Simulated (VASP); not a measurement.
**MgH8Cl2O4: single point with r2SCAN+D3(BJ)**

System: MgH8Cl2O4.

```xyz
15
Lattice="5.7083 0.0000 0.0000 0.0000 5.7083 0.0000 0.0000 0.0000 5.7083" Properties=species:S:1:pos:R:3 pbc="T T T"
O     0.2316    4.2722    4.2823
O     4.0374    3.1960    2.3386
O     5.2399    0.0152    1.2149
O     4.2644    2.0506    5.2883
H     0.4169    3.3200    4.3360
H     1.0949    4.6696    4.2420
H     4.7447    3.7002    2.8124
H     3.1226    3.7363    2.4895
H     5.8468    0.7605    1.2885
H     4.4604    0.1964    1.7785
H     4.0889    2.0701    4.2992
H     4.6100    1.1950    5.5358
Mg    4.8976    3.6088    0.6690
Cl    1.2198    2.5594    0.9405
Cl    2.7151   -0.0036    3.2421
```

```
Program             : VASP 6.6.1
Task                : single point
Functional          : r2SCAN
Dispersion          : D3(BJ)
Potentials or basis : VASP PAW PBE potentials, release 64 (O, H, Mg, Cl)
Cutoff              : 580 eV
k mesh              : 1 × 1 × 1
Occupations         : fermi-dirac, width 0.05 eV
Spin                : no spin polarisation
```

```
Pressure                   : -0.9 GPa
Largest force              : 2.692 eV/Å
Dispersion energy per atom : -0.032 eV
```

Forces on the atoms (eV/Å):
```
O   -2.127 -1.362  0.430
O   -1.521  1.270  0.621
O   -1.463 -1.477 -0.425
O   -0.565  1.419 -2.216
H    0.415 -0.034 -0.053
H    1.425  0.997 -0.360
H   -0.722  0.102  0.633
H    2.280 -0.764  0.073
H    1.005  0.529  0.158
H   -0.132  0.266  0.508
H   -0.099 -0.518  1.529
H    0.142 -0.939  0.052
Mg   0.930  0.788 -1.262
Cl   0.289 -0.070  0.438
Cl   0.144 -0.206 -0.126
```

Stress tensor (GPa, compression positive):
```
-1.16 -0.13  0.18
-0.13 -1.49 -0.16
 0.18 -0.16  0.02
```

Levels at points of the mesh, in eV from the Fermi level:
| k point | band 21 | band 22 | band 23 | band 24 | band 25 | band 26 | band 27 | band 28 |
| --- | --- | --- | --- | --- | --- | --- | --- | --- |
| (0.00, 0.00, 0.00) | -2.10 | -1.70 | -1.45 | -1.27 | 3.05 | 5.68 | 6.69 | 7.19 |

It took 2 min on 1 thread of Intel Xeon 8481C, on a shared host, peak memory 0.35 GiB.

Caveat: the k points lie up to 1.10 Å⁻¹ apart, too coarse for converged energies, forces and pressures; the PAW data sets were made with another functional, which shifts forces and pressure a little.
